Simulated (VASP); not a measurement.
# Si2N (P4/mmm) in VASP: relaxation of cell and atoms with PBE

Aim: the relaxation of cell and atoms of Si2N with PBE.

All numbers are computed with VASP 6.6.1; they aren't measurements. Logs are shortened: lines on timing, memory, paths and dates and some standing lists are left out, and cuts for length are marked.

## 1. The cell of the first run

The structure is tetragonal, space group P4/mmm (No. 123). Conventional cell: a = 2.661 Å, b = 2.661 Å, c = 5.085 Å, α = 90.00°, β = 90.00°, γ = 90.00°. Within 3.1 Å of Si (site symmetry 4mm) lie 4 N at 2.33 Å and 6 Si at 2.34 to 2.75 Å. Within 3.1 Å of N (site symmetry 4/mmm) lie 8 Si at 2.33 Å and 4 N at 2.66 Å.

The cell was generated, and may not be a known phase.

## 2. Relaxation of cell and atoms, PBE

Contents of INCAR:

```
  ALGO = Normal
  EDIFF = 1E-7
  EDIFFG = -0.08
  ENCUT = 600
  GGA = PE
  GGA_COMPAT = False
  IBRION = 2
  ISIF = 3
  ISMEAR = 0
  LASPH = True
  LCHARG = False
  LREAL = False
  LWAVE = False
  NELM = 120
  NELMIN = 4
  NSW = 36
  PREC = Accurate
  SIGMA = 0.2
```

Contents of KPOINTS:

```
k-points
0
Gamma
  7 7 4
```

Contents of POSCAR:

```
Si2N
1.0
    2.6613807000      0.0000000000      0.0000000000
    0.0000000000      2.6613807000      0.0000000000
    0.0000000000      0.0000000000      5.0847837500
Si N
2 1
Direct
    0.5000000000      0.5000000000      0.2700000100
    0.5000000000      0.5000000000      0.7299999900
    0.0000000000      0.0000000000      0.0000000000
```

Potentials or basis: VASP PAW PBE potentials, release 64 (Si, N).

The run is started by

```bash
cat potpaw_PBE.64/Si/POTCAR potpaw_PBE.64/N/POTCAR > POTCAR
mpirun -np 1 vasp_std > vasp.out
```

OUTCAR:

```text
EDIFF = 1E-7
   EDIFFG = -0.08
   ENCUT = 600
   GGA = PE
   IBRION = 2
   ISIF = 3
   ISMEAR = 0
   LASPH = True
   LREAL = False
   NELM = 120
   NELMIN = 4
   NSW = 36
   PREC = Accurate

 ion  position               nearest neighbor table
   1  0.500  0.500  0.270-   3 2.33   3 2.33   3 2.33   3 2.33   2 2.34   2 2.75
   2  0.500  0.500  0.730-   3 2.33   3 2.33   3 2.33   3 2.33   1 2.34   1 2.75
   3  0.000  0.000  0.000-   1 2.33   2 2.33   1 2.33   2 2.33   1 2.33   2 2.33   1 2.33   2 2.33

  LATTYP: Found a simple tetragonal cell.
 ALAT       =     2.6613807000
 C/A-ratio  =     1.9105811318

  Lattice vectors:

 A1 = (   2.6613807000,   0.0000000000,   0.0000000000)
 A2 = (   0.0000000000,   2.6613807000,   0.0000000000)
 A3 = (   0.0000000000,   0.0000000000,   5.0847837500)

Analysis of symmetry for initial positions (statically):
=====================================================================
 Subroutine PRICEL returns:
 Original cell was already a primitive cell.

 Routine SETGRP: Setting up the symmetry group for a
 simple tetragonal supercell.

 Subroutine GETGRP returns: Found 16 space group operations
 (whereof 16 operations were pure point group operations)
 out of a pool of 16 trial point group operations.

The static configuration has the point symmetry D_4h.

Analysis of symmetry for dynamics (positions and initial velocities):
=====================================================================
 Subroutine PRICEL returns:
 Original cell was already a primitive cell.

 Routine SETGRP: Setting up the symmetry group for a
 simple tetragonal supercell.

 Subroutine GETGRP returns: Found 16 space group operations
 (whereof 16 operations were pure point group operations)
 out of a pool of 16 trial point group operations.

The dynamic configuration has the point symmetry D_4h.

 Subroutine INISYM returns: Found 16 space group operations
 (whereof 16 operations are pure point group operations),
 and found     1 'primitive' translations

----------------------------------------------------------------------------------------

                                     Primitive cell

  volume of cell :      36.0153

  direct lattice vectors                    reciprocal lattice vectors
     2.661380700  0.000000000  0.000000000     0.375744815  0.000000000  0.000000000
     0.000000000  2.661380700  0.000000000     0.000000000  0.375744815  0.000000000
     0.000000000  0.000000000  5.084783750     0.000000000  0.000000000  0.196665197

  length of vectors
     2.661380700  2.661380700  5.084783750     0.375744815  0.375744815  0.196665197

  position of ions in fractional coordinates (direct lattice)
     0.500000000  0.500000000  0.270000010
     0.500000000  0.500000000  0.729999990
     0.000000000  0.000000000  0.000000000

  ion indices of the primitive-cell ions
   primitive index   ion index
                 1           1
                 2           2
                 3           3

----------------------------------------------------------------------------------------

 KPOINTS: k-points

Automatic generation of k-mesh.
 Grid dimensions read from file:
 generate k-points for:    7    7    4

 Generating k-lattice:

  Cartesian coordinates                     Fractional coordinates (reciprocal lattice)
     0.053677831  0.000000000  0.000000000     0.142857143  0.000000000  0.000000000
     0.000000000  0.053677831  0.000000000     0.000000000  0.142857143  0.000000000
     0.000000000  0.000000000  0.049166299     0.000000000  0.000000000  0.250000000

  Length of vectors
     0.053677831  0.053677831  0.049166299

  Shift w.r.t. Gamma in fractional coordinates (k-lattice)
     0.000000000  0.000000000  0.000000000

 Subroutine IBZKPT returns following result:
 ===========================================

 Found     30 irreducible k-points:

 Following reciprocal coordinates:
            Coordinates               Weight
  0.000000  0.000000  0.000000      1.000000
  0.142857  0.000000  0.000000      4.000000
  0.285714  0.000000  0.000000      4.000000
  0.428571  0.000000  0.000000      4.000000
  0.142857  0.142857  0.000000      4.000000
  0.285714  0.142857  0.000000      8.000000
[... 16 lines left out ...]
  0.285714  0.000000  0.500000      4.000000
  0.428571  0.000000  0.500000      4.000000
 [... further k-points ...]
   k-points           NKPTS =     30   k-points in BZ     NKDIM =     30   number of bands    NBANDS=     10
   number of dos      NEDOS =    301   number of ions     NIONS =      3
   total plane-waves  NPLWV =  24192
   dimension x,y,z NGX =    24 NGY =   24 NGZ =   42
   dimension x,y,z NGXF=    48 NGYF=   48 NGZF=   84
   ions per type =               2   1
   NGX,Y,Z   is equivalent  to a cutoff of  14.99, 14.99, 13.73 a.u.
   NGXF,Y,Z  is equivalent  to a cutoff of  29.98, 29.98, 27.46 a.u.
 SYSTEM =  unknown system
   PREC   = accura    normal or accurate (medium, high low for compatibility)
   ISTART =      0    job   : 0-new  1-cont  2-samecut
   ICHARG =      2    charge: 1-file 2-atom 10-const
   ISPIN  =      1    spin polarized calculation?
   LNONCOLLINEAR =      F non collinear calculations
   LSORBIT =      F    spin-orbit coupling
   LASPH  =      T    aspherical Exc in radial PAW
   ENCUT  =  600.0 eV  44.10 Ry    6.64 a.u.   5.32  5.32 10.16*2*pi/ulx,y,z
   NELM   =    120;   NELMIN=  4; NELMDL= -5     # of ELM steps
   EDIFF  = 0.1E-06   stopping-criterion for ELM
   LREAL  =      F    real-space projection
   EDIFFG = -.8E-01   stopping-criterion for IOM
   NSW    =     36    number of steps for IOM
   IBRION =      2    ionic relax: 0-MD 1-quasi-New 2-CG
   NFREE  =      1    steps in history (QN), initial steepest desc. (CG)
   ISIF   =      3    stress and relaxation
   ISYM   =      2    0-nonsym 1-usesym 2-fastsym
   POTIM  = 0.5000    time-step for ionic-motion
   TEBEG  =    0.0;   TEEND  =   0.0 temperature during run
   PSTRESS=    0.0 pullay stress
   NELECT =      13.0000    total number of electrons
   NUPDOWN=      -1.0000    fix difference up-down
   EMIN   =  10.00;   EMAX   =-10.00  energy-range for DOS
   EFERMI =   0.00;   METHOD = LEGACY
   ISMEAR =     0;   SIGMA  =   0.20  broadening in eV -4-tet -1-fermi 0-gaus
   EFERMI_NEDOS =   21; number of points for ismear=-14 and -15
   IALGO  =     38    algorithm
   IMIX   =      4    mixing-type and parameters
     AMIX     =   0.40;   BMIX     =  1.00
     AMIX_MAG =   1.60;   BMIX_MAG =  1.00
  volume/ion in A,a.u.               =      12.01        81.01
  Fermi-wavevector in a.u.,A,eV,Ry     =   1.165629  2.202720 18.486122  1.358692
  Thomas-Fermi vector in A             =   2.302153
   LORBIT       =      0    0 simple, 1 ext, 2 COOP (PROOUT), +10 PAW based schemes
   GGA     = PE    functional components
   LHFCALC =     F    Hartree Fock is set to
   AEXX    =    0.0000 exact exchange contribution
   IVDW    =     0    specifies the selected vdW correction
   LEPSILON=     F    determine dielectric tensor
   LRPA    =     F    only Hartree local field effects (RPA)
 conjugate gradient relaxation of ions
 non-spin polarized calculation
 Gauss-broadening in eV      SIGMA  =   0.20
  energy-cutoff  :      600.00
  volume of cell :       36.02
 maximum number of plane-waves:      1219
 NGX is ok and might be reduce to    24

--------------------------------------- Ionic step        1  -------------------------------------------

 number of electron      13.0000000 magnetization

 Free energy of the ion-electron system (eV)
  ---------------------------------------------------
  ext. energy  EPLUGINS =         0.00000000
  ---------------------------------------------------
  free energy    TOTEN  =       -15.87809305 eV

  energy without entropy =      -15.85577020  energy(sigma->0) =      -15.86693162

------------------------ aborting loop because EDIFF is reached ----------------------------------------

  FORCE on cell =-STRESS in cart. coord.  units (eV):
  Direction    XX          YY          ZZ          XY          YZ          ZX
  --------------------------------------------------------------------------------------
  -------------------------------------------------------------------------------------
  Total       -0.9960066     -0.9960066     -0.3203828      0.0000000      0.0000000      0.0000000
  in kB      -44.3084231    -44.3084231    -14.2525720      0.0000000      0.0000000      0.0000000
  external PRESSURE =     -34.2898060 kB  Pullay stress =       0.0000000 kB
[... 92 lines left out ...]
  FREE ENERGIE OF THE ION-ELECTRON SYSTEM (eV)
  ---------------------------------------------------
  free  energy   TOTEN  =       -16.0627774239 eV

  energy  without entropy=      -16.0337916576  energy(sigma->0) =      -16.04828454

[... ionic steps 4 to 7 ...]

--------------------------------------- Ionic step        8  -------------------------------------------

 number of electron      13.0000001 magnetization

------------------------ aborting loop because EDIFF is reached ----------------------------------------
[... 69 lines left out ...]
--------------------------------------- Ionic step       10  -------------------------------------------

 number of electron      13.0000001 magnetization

 Free energy of the ion-electron system (eV)
  ---------------------------------------------------
  ext. energy  EPLUGINS =         0.00000000
  ---------------------------------------------------
  free energy    TOTEN  =       -16.13864432 eV

  energy without entropy =      -16.11588265  energy(sigma->0) =      -16.12726349

 E-fermi :   8.9921     XC(G=0): -11.1916

 val. band max:        8.9897032748   @ k =   0.4286   0.0000   0.5000
 cond. band min:       9.0375122771   @ k =   0.4286   0.2857   0.0000
 fundamental gap:      0.0478090023
 Fermi energy:         8.9920999481

 k-point     1 :       0.0000    0.0000    0.0000
  band No.  band energies     occupation
      1      -9.4919      2.00000
      2      -1.6900      2.00000
      3      -0.0332      2.00000
      4       6.5519      2.00000
      5       6.5519      2.00000
      6       8.6472      1.98527
      7       9.4160      0.00272
      8      14.8175      0.00000
      9      15.2157      0.00000
     10      17.5867      0.00000
[... 287 lines left out ...]
 k-point    24 :       0.4286    0.0000    0.5000
  band No.  band energies     occupation
      1      -6.9736      2.00000
      2      -1.8458      2.00000
      3       0.5354      2.00000
      4       3.0618      2.00000
      5       7.6672      2.00000
      6       7.7589      2.00000
      7       8.9897      1.01352
      8       9.9902      0.00000
      9      11.6408      0.00000
     10      14.3668      0.00000

 [... further k-points ...]

------------------------ aborting loop because EDIFF is reached ----------------------------------------

  FORCE on cell =-STRESS in cart. coord.  units (eV):
  Direction    XX          YY          ZZ          XY          YZ          ZX
  --------------------------------------------------------------------------------------
  -------------------------------------------------------------------------------------
  Total        0.1300284      0.1300284      0.0425156      0.0000000     -0.0000000      0.0000000
  in kB        5.6209689      5.6209689      1.8378979      0.0000000     -0.0000000      0.0000000
  external PRESSURE =       4.3599452 kB  Pullay stress =       0.0000000 kB
[... 18 lines left out ...]
  FREE ENERGIE OF THE ION-ELECTRON SYSTEM (eV)
  ---------------------------------------------------
  free  energy   TOTEN  =       -16.1386443172 eV

  energy  without entropy=      -16.1158826550  energy(sigma->0) =      -16.12726349

 reached required accuracy - stopping structural energy minimisation
```

Run time: 2.2 min. Hardware: 1 thread of Intel Xeon (Emerald Rapids), shared host; peak memory 0.16 GiB.

Results:

| Item | Value |
| --- | --- |
| Free energy | -16.1386 eV |
| Relaxed volume | 12.35 Å³/atom |
| Relaxed cell | a = 2.647 Å, b = 2.647 Å, c = 5.289 Å, α = 90.00°, β = 90.00°, γ = 90.00° |
| Space group after relaxing (to 0.1 Å) | P4/mmm (No. 123) |
| Energy gained by relaxing | 86.9 meV/atom |
| Ionic steps | 10 |
| Pressure after relaxing | 0.4 GPa |
| Band gap on the k mesh | zero (an odd number of electrons rules out a gap without spin polarisation) |

Forces in eV/Å, atoms in the order of the input:
```
Si   0.000  0.000  0.002
Si   0.000  0.000 -0.002
N    0.000  0.000  0.000
```

The path:
```csv
step,energy change (eV),largest force (eV/Å),pressure (GPa),volume (Å³)
1,0.0000,1.7168,-3.43,36.02
2,-0.1793,0.5298,3.48,34.69
3,-0.1847,0.1337,6.86,34.25
4,-0.1865,0.2904,5.65,34.40
5,-0.2433,0.1269,1.71,36.21
6,-0.2495,0.0943,-0.43,37.28
7,-0.2501,0.0353,0.07,37.02
8,-0.2579,0.1894,-1.35,37.52
9,-0.2583,0.1508,-1.11,37.43
10,-0.2606,0.0023,0.44,37.06
```

Final structure:
```xyz
3
Lattice="2.6473 0.0000 0.0000 0.0000 2.6473 0.0000 0.0000 0.0000 5.2885" Properties=species:S:1:pos:R:3 pbc="T T T"
Si    1.3236    1.3236    1.2541
Si    1.3236    1.3236    4.0344
N     0.0000    0.0000    5.2885
```

Caveat: an odd number of electrons without spin polarisation forces a metal; a magnetic or distorted state may lie lower.

The gap in the log of VASP goes by the Fermi energy; the results here count the filled bands.